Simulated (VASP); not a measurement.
## MnHg: electric field gradients with PBE

The system is MnHg.

```
Mn Hg
1.0
     3.28800    0.00000    0.00000
     0.00000    3.28800    0.00000
     0.00000    0.00000    3.31300
Mn Hg
1 1
Direct
  0.50000 0.50000 0.50000
  0.00000 0.00000 0.00000
```

```yaml
Program: VASP 6.6.1
Task: electric field gradients
Functional: PBE
Potentials_or_basis: VASP PAW PBE potentials, release 64 (Mn_pv, Hg)
Cutoff: 400 eV
k_mesh: 10 × 10 × 10
Occupations: fermi-dirac, width 0.05 eV
Spin: non-collinear spin, typed start, spin-orbit coupling
Starting_moments: "[[0.0, 0.0, 4.0], [0.0, 0.0, 0.0]] μB"
Dipole_correction: no
Further_INCAR_settings: ALGO = Normal; EDIFF = 1e-08; NBANDS = 37
```

```json
{
  "Pressure": "1.1 GPa",
  "Net moment": "3.87 μB per cell",
  "Largest electric field gradient by atom": "Mn +0.3; Hg -2.1 V/Å²",
  "Valence electrons inside the program's atomic spheres": "Mn 11.41; Hg 10.61"
}
```

Moments on the atoms (μB; x, y, z):
```
Mn   0.00  0.00  3.79
Hg   0.00  0.00 -0.06
```

Electric field gradients, principal values (V/Å²):
```
atom   least  middle  greatest (by size)
1 Mn  -0.160  -0.160               0.321
2 Hg   1.040   1.040              -2.080
```

It took 17 min on 1 thread of Oxide Virtual Turin-like Processor, with other jobs on the host, peak memory 0.33 GiB.

Caveat: without QUAD_EFG the Cq values of the log hold for a quadrupole moment of 1 mb, not for the nuclei.
